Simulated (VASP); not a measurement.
MoS2, a slab with vacuum:

```xyz
3
Lattice="3.1839 0.0000 0.0000 -1.5919 2.7573 0.0000 0.0000 0.0000 30.5725" Properties=species:S:1:pos:R:3 pbc="T T T"
Mo    0.0000    1.8382    9.0000
S     1.5919    0.9191   10.5524
S     1.5919    0.9191    7.4476
```

Base run:

```yaml
Program: VASP 6.6.1
Functional: r2SCAN
Potentials_or_basis: VASP PAW PBE potentials, release 64 (Mo_sv, S)
Cutoff: 520 eV
k_mesh: 12 × 12 × 1
Occupations: fermi-dirac, width 0.02 eV
Spin: no spin polarisation
```

Its results: band gap on the k mesh 1.69 eV (least direct gap 1.77 eV).

Q: The run is repeated on the same cell with these changes: functional from r2SCAN to PBE; further incar settings from ALGO = Normal; EDIFF = 1e-06; NBANDS = 20 to ALGO = Normal; EDIFF = 1e-07; NBANDS = 20. What comes out?

A: Band gap on the k mesh 1.61 eV (least direct gap 1.66 eV).

A k mesh can miss the band edges.

Wall-clock times with 3 atoms in the input: PBE single point, 2.7 min; r2SCAN single point, 9.7 min. They ran on one MPI rank of Intel Xeon Platinum 8259CL (Skylake/Cascade Lake). The times give a sense of scale, and aren't a controlled comparison. The hosts were shared with other jobs.
